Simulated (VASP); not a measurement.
# ZrS2 in VASP: single point with PBE+D4

Aim: the single point of ZrS2 with PBE+D4.

Everything below comes from runs of VASP 6.6.1. Logs are shortened: lines on timing, memory, paths and dates and some standing lists are left out, and cuts for length are marked.

**1. The cell of the first run**

The cell holds a slab with vacuum, 3 atoms: a = 3.711 Å, b = 3.711 Å, c = 24.260 Å, α = 90.00°, β = 90.00°, γ = 120.00°.

**2. Single point, PBE+D4**

File INCAR:

```
ALGO = Normal
DIPOL = 0.5 0.5 0.362
EDIFF = 1E-6
ENCUT = 400
GGA = PE
GGA_COMPAT = False
IDIPOL = 3
ISIF = 2
ISMEAR = 0
IVDW = 13
LASPH = True
LCHARG = False
LDIPOL = True
LREAL = False
LWAVE = False
NBANDS = 19
NELM = 120
NELMDL = -8
PREC = Accurate
SIGMA = 0.04
```

File KPOINTS:

```
k-points
0
Gamma
  12 12 1
```

File POSCAR:

```
ZrS2
1.0
    3.7110028940      0.0000000000      0.0000000000
   -1.8555014470      3.2138227797      0.0000000000
    0.0000000000      0.0000000000     24.2600000000
S Zr
2 1
Direct
    0.3333333333      0.6666666667      0.3036437779
    0.6666666667      0.3333333333      0.4212703801
    0.0000000000      0.0000000000      0.3624893391
```

Potentials or basis: VASP PAW PBE potentials, release 64 (S, Zr_sv).

The run is started by

```console
$ cat potpaw_PBE.64/S/POTCAR potpaw_PBE.64/Zr_sv/POTCAR > POTCAR
$ mpirun -np 1 vasp_std > vasp.out
```

OUTCAR:

```text
EDIFF = 1E-6
   ENCUT = 400
   GGA = PE
   ISIF = 2
   ISMEAR = 0
   IVDW = 13
   LASPH = True
   LREAL = False
   NELM = 120
   NELMDL = -8
   PREC = Accurate

 ion  position               nearest neighbor table
   1  0.333  0.667  0.304-   3 2.57   3 2.57   3 2.57
   2  0.667  0.333  0.421-   3 2.57   3 2.57   3 2.57
   3  0.000  0.000  0.362-   2 2.57   2 2.57   2 2.57   1 2.57   1 2.57   1 2.57

  LATTYP: Found a hexagonal cell.
 ALAT       =     3.7110028940
 C/A-ratio  =     6.5373163786

  Lattice vectors:

 A1 = (   3.7110028940,   0.0000000000,   0.0000000000)
 A2 = (  -1.8555014470,   3.2138227797,   0.0000000000)
 A3 = (   0.0000000000,   0.0000000000,  24.2600000000)

Analysis of symmetry for initial positions (statically):
=====================================================================
 Subroutine PRICEL returns:
 Original cell was already a primitive cell.

 Routine SETGRP: Setting up the symmetry group for a
 hexagonal supercell.

 Subroutine GETGRP returns: Found  6 space group operations
 (whereof  6 operations were pure point group operations)
 out of a pool of 24 trial point group operations.

The static configuration has the point symmetry C_3v.

Analysis of symmetry for dynamics (positions and initial velocities):
=====================================================================
 Subroutine PRICEL returns:
 Original cell was already a primitive cell.

 Routine SETGRP: Setting up the symmetry group for a
 hexagonal supercell.

 Subroutine GETGRP returns: Found  6 space group operations
 (whereof  6 operations were pure point group operations)
 out of a pool of 24 trial point group operations.

The dynamic configuration has the point symmetry C_3v.

 Subroutine INISYM returns: Found  6 space group operations
 (whereof  6 operations are pure point group operations),
 and found     1 'primitive' translations

----------------------------------------------------------------------------------------

                                     Primitive cell

  volume of cell :     289.3370

  direct lattice vectors                    reciprocal lattice vectors
     3.711002894  0.000000000  0.000000000     0.269468936  0.155577963  0.000000000
    -1.855501447  3.213822780  0.000000000     0.000000000  0.311155925  0.000000000
     0.000000000  0.000000000 24.260000000     0.000000000  0.000000000  0.041220115

  length of vectors
     3.711002894  3.711002894 24.260000000     0.311155925  0.311155925  0.041220115

  position of ions in fractional coordinates (direct lattice)
     0.333333333  0.666666667  0.303643778
     0.666666667  0.333333333  0.421270380
     0.000000000  0.000000000  0.362489339

  ion indices of the primitive-cell ions
   primitive index   ion index
                 1           1
                 2           2
                 3           3

----------------------------------------------------------------------------------------

 KPOINTS: k-points

Automatic generation of k-mesh.
 Grid dimensions read from file:
 generate k-points for:   12   12    1

 Generating k-lattice:

  Cartesian coordinates                     Fractional coordinates (reciprocal lattice)
     0.022455745  0.012964830  0.000000000     0.083333333 -0.000000000  0.000000000
     0.000000000  0.025929660  0.000000000     0.000000000  0.083333333  0.000000000
     0.000000000  0.000000000  0.041220115     0.000000000  0.000000000  1.000000000

  Length of vectors
     0.025929660  0.025929660  0.041220115

  Shift w.r.t. Gamma in fractional coordinates (k-lattice)
     0.000000000  0.000000000  0.000000000

 Subroutine IBZKPT returns following result:
 ===========================================

 Found     19 irreducible k-points:

 Following reciprocal coordinates:
            Coordinates               Weight
  0.000000  0.000000  0.000000      1.000000
  0.083333  0.000000  0.000000      6.000000
  0.166667  0.000000  0.000000      6.000000
  0.250000  0.000000  0.000000      6.000000
  0.333333  0.000000  0.000000      6.000000
  0.416667  0.000000  0.000000      6.000000
[... 11 lines left out ...]
  0.333333  0.250000  0.000000     12.000000
  0.333333  0.333333  0.000000      2.000000
   k-points           NKPTS =     19   k-points in BZ     NKDIM =     19   number of bands    NBANDS=     19
   number of dos      NEDOS =    301   number of ions     NIONS =      3
   total plane-waves  NPLWV =  92160
   dimension x,y,z NGX =    24 NGY =   24 NGZ =  160
   dimension x,y,z NGXF=    48 NGYF=   48 NGZF=  320
   ions per type =               2   1
   NGX,Y,Z   is equivalent  to a cutoff of  10.75, 10.75, 10.96 a.u.
   NGXF,Y,Z  is equivalent  to a cutoff of  21.50, 21.50, 21.93 a.u.
 SYSTEM =  unknown system
   PREC   = accura    normal or accurate (medium, high low for compatibility)
   ISTART =      0    job   : 0-new  1-cont  2-samecut
   ICHARG =      2    charge: 1-file 2-atom 10-const
   ISPIN  =      1    spin polarized calculation?
   LNONCOLLINEAR =      F non collinear calculations
   LSORBIT =      F    spin-orbit coupling
   LASPH  =      T    aspherical Exc in radial PAW
   ENCUT  =  400.0 eV  29.40 Ry    5.42 a.u.   6.05  6.05 39.56*2*pi/ulx,y,z
   NELM   =    120;   NELMIN=  2; NELMDL= -8     # of ELM steps
   EDIFF  = 0.1E-05   stopping-criterion for ELM
   LREAL  =      F    real-space projection
   EDIFFG = 0.1E-04   stopping-criterion for IOM
   NSW    =      0    number of steps for IOM
   IBRION =     -1    ionic relax: 0-MD 1-quasi-New 2-CG
   NFREE  =      0    steps in history (QN), initial steepest desc. (CG)
   ISIF   =      2    stress and relaxation
   ISYM   =      2    0-nonsym 1-usesym 2-fastsym
   POTIM  = 0.5000    time-step for ionic-motion
   TEBEG  =    0.0;   TEEND  =   0.0 temperature during run
   PSTRESS=    0.0 pullay stress
   NELECT =      24.0000    total number of electrons
   NUPDOWN=      -1.0000    fix difference up-down
   EMIN   =  10.00;   EMAX   =-10.00  energy-range for DOS
   EFERMI =   0.00;   METHOD = LEGACY
   ISMEAR =     0;   SIGMA  =   0.04  broadening in eV -4-tet -1-fermi 0-gaus
   EFERMI_NEDOS =   21; number of points for ismear=-14 and -15
   IALGO  =     38    algorithm
   IMIX   =      4    mixing-type and parameters
     AMIX     =   0.40;   BMIX     =  1.00
     AMIX_MAG =   1.60;   BMIX_MAG =  1.00
  volume/ion in A,a.u.               =      96.45       650.85
  Fermi-wavevector in a.u.,A,eV,Ry     =   0.713966  1.349199  6.935526  0.509747
  Thomas-Fermi vector in A             =   1.801742
   LORBIT       =      0    0 simple, 1 ext, 2 COOP (PROOUT), +10 PAW based schemes
   GGA     = PE    functional components
   LHFCALC =     F    Hartree Fock is set to
   AEXX    =    0.0000 exact exchange contribution
   IVDW    =    13    specifies the selected vdW correction
   LEPSILON=     F    determine dielectric tensor
   LRPA    =     F    only Hartree local field effects (RPA)
 non-spin polarized calculation
 Gauss-broadening in eV      SIGMA  =   0.04
  energy-cutoff  :      400.00
  volume of cell :      289.34
 maximum number of plane-waves:      5358
   NGX = 13   NGY = 13   NGZ = 79

 dipolmoment           0.000000      0.000000      0.000007 electrons x Angstroem

 number of electron      23.9999999 magnetization

 dipolmoment           0.000000      0.000000     -0.000326 electrons x Angstroem

 Free energy of the ion-electron system (eV)
  ---------------------------------------------------
  ext. energy  EPLUGINS =         0.00000000
  ---------------------------------------------------
  free energy    TOTEN  =       -21.42921683 eV

  energy without entropy =      -21.42921683  energy(sigma->0) =      -21.42921683

 E-fermi :  -3.6229     XC(G=0):  -2.6795

 val. band max:       -3.9197973381   @ k =   0.0000   0.0000   0.0000
 cond. band min:      -2.6176283709   @ k =   0.5000   0.0000   0.0000
 fundamental gap:      1.3021689671
 Fermi energy:        -3.6229035058

 k-point     1 :       0.0000    0.0000    0.0000
  band No.  band energies     occupation
      1     -52.7979      2.00000
      2     -30.8513      2.00000
      3     -30.7054      2.00000
      4     -30.7054      2.00000
      5     -16.2067      2.00000
      6     -15.0428      2.00000
[... 11 lines left out ...]
     18       1.6499      0.00000
     19       2.1858      0.00000

 k-point     2 :       0.0833    0.0000    0.0000
  band No.  band energies     occupation
      1     -52.7968      2.00000
      2     -30.8480      2.00000
      3     -30.7215      2.00000
      4     -30.7089      2.00000
      5     -16.1387      2.00000
      6     -15.0556      2.00000
[... 11 lines left out ...]
     18       1.8507      0.00000
     19       2.3346      0.00000

 k-point     3 :       0.1667    0.0000    0.0000
  band No.  band energies     occupation
      1     -52.7938      2.00000
      2     -30.8388      2.00000
      3     -30.7648      2.00000
      4     -30.7182      2.00000
      5     -15.9498      2.00000
      6     -15.0892      2.00000
[... 11 lines left out ...]
     18       2.3308      0.00000
     19       2.6916      0.00000

 k-point     4 :       0.2500    0.0000    0.0000
  band No.  band energies     occupation
      1     -52.7898      2.00000
      2     -30.8300      2.00000
      3     -30.8195      2.00000
      4     -30.7310      2.00000
      5     -15.6888      2.00000
      6     -15.1241      2.00000
[... 297 lines left out ...]
     18       4.1169      0.00000
     19       4.2998      0.00000

 k-point    18 :       0.3333    0.2500    0.0000
  band No.  band energies     occupation
      1     -52.7802      2.00000
      2     -30.8948      2.00000
      3     -30.8268      2.00000
      4     -30.7959      2.00000
      5     -15.1692      2.00000
      6     -15.0340      2.00000
[... 11 lines left out ...]
     18       4.2975      0.00000
     19       4.6314      0.00000

 k-point    19 :       0.3333    0.3333    0.0000
  band No.  band energies     occupation
      1     -52.7797      2.00000
      2     -30.8656      2.00000
      3     -30.8655      2.00000
      4     -30.7945      2.00000
      5     -15.0864      2.00000
      6     -15.0811      2.00000
[... 11 lines left out ...]
     18       4.8130      0.00000
     19       5.1374      0.00000

------------------------ aborting loop because EDIFF is reached ----------------------------------------

 vacuum level on the upper side and lower side of the slab       (xc-potential included)        -0.053        -0.037

  DFT-D4 for vdW energy calculation

  Edisp (eV):   -0.58633

  FORCE on cell =-STRESS in cart. coord.  units (eV):
  Direction    XX          YY          ZZ          XY          YZ          ZX
  --------------------------------------------------------------------------------------
  -------------------------------------------------------------------------------------
  Total      -0.97862    -0.97862     0.00406     0.00000     0.00000     0.00000
  in kB      -5.41903    -5.41903     0.02250     0.00000     0.00000     0.00000
  external pressure =       -3.61 kB  Pullay stress =        0.00 kB

 VOLUME and BASIS-vectors are now :
 -----------------------------------------------------------------------------
  energy-cutoff  :      400.00
  volume of cell :      289.34
      direct lattice vectors                 reciprocal lattice vectors
     3.711002894  0.000000000  0.000000000     0.269468936  0.155577963  0.000000000
    -1.855501447  3.213822780  0.000000000     0.000000000  0.311155925  0.000000000
     0.000000000  0.000000000 24.260000000     0.000000000  0.000000000  0.041220115

 POSITION                                       TOTAL-FORCE (eV/Angst)
 -----------------------------------------------------------------------------------
     -0.00000      2.14255      7.36640         0.000000     -0.000000     -0.007865
      1.85550      1.07127     10.22002        -0.000000      0.000000      0.019592
      0.00000      0.00000      8.79399         0.000000     -0.000000     -0.011728
 -----------------------------------------------------------------------------------
    total drift:                               -0.000000      0.000000      0.000021

  FREE ENERGIE OF THE ION-ELECTRON SYSTEM (eV)
  ---------------------------------------------------
  free  energy   TOTEN  =       -22.0155501763 eV

  energy  without entropy=      -22.0155501763  energy(sigma->0) =      -22.01555018

 vacuum level on the upper side and lower side of the slab         2.503         2.510
```

Wall time 93 s (1 thread of Intel Xeon (Emerald Rapids), shared host); peak memory 0.32 GiB.

Results:

- Free energy: -22.0156 eV
- Largest force: 0.020 eV/Å
- Band gap on the k mesh: 1.30 eV (least direct gap 1.71 eV)
- Dispersion energy per atom: -0.195 eV

Forces in eV/Å, atoms in the order of the input:
```
S    0.000  0.000 -0.008
S    0.000  0.000  0.020
Zr   0.000  0.000 -0.012
```
